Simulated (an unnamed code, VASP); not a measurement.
Two plane-wave programs on GaPt3

```
Ga Pt
1.0
     3.86375    0.00000    0.00000
     0.00000    3.86375    0.00000
     0.00000    0.00000    3.86375
Ga Pt
1 3
Direct
  0.00000 0.00000 0.00000
  0.00000 0.50000 0.50000
  0.50000 0.50000 0.00000
  0.50000 0.00000 0.50000
```

Alike in both runs: functional LDA; k mesh 12 × 12 × 12; occupations gaussian, width 0.1 eV; no spin polarisation.

The unnamed code relaxed the structure, and its values are those at the end. VASP's run is a single point on that final structure, the one shown.

|  | VASP | unnamed code |
| --- | --- | --- |
| version | VASP 6.6.1 | unnamed code |
| potentials or method | VASP PAW LDA potentials, release 64 (Ga_d, Pt) | scalar-relativistic, plane waves, PAW |
| plane-wave cutoff (eV) | 520 | 420 |
| valence electrons in the cell | 43 | 67 |

```tsv
	VASP	unnamed code	unnamed code less VASP
gap on the k mesh at the Fermi level (eV)	none	none	-
pressure (GPa)	0.9	0.0	-0.85
```

LDA's correlation is that of Perdew and Zunger in VASP and of Perdew and Wang (1992) in the unnamed code. A gap of «none» marks a metal or a gap that the smearing closes. VASP's potentials hold 43 valence electrons a cell and the unnamed code's 67, so a difference there can come from the potentials and not from the codes.

Neither program's run includes spin-orbit coupling.

Run times:

|  | unnamed code | VASP |
| --- | --- | --- |
| wall time | 63 s | not given |
| run on | 1 thread | 1 core |
| processor | Arm Neoverse V2 | Intel Xeon Platinum 8559C (Emerald Rapids) |
| launch command | `dft run input.yaml --threads 1 --pin off --max-ram 2560MiB --backend cpu --events-out ev --progress --plain --runs-dir out` | `mpirun -np 1 vasp_std > vasp.out` |

Each run was timed once on a shared host, so it is rough. The unnamed code's time covers its whole relaxation, of 6 steps. The unnamed code was a development build.
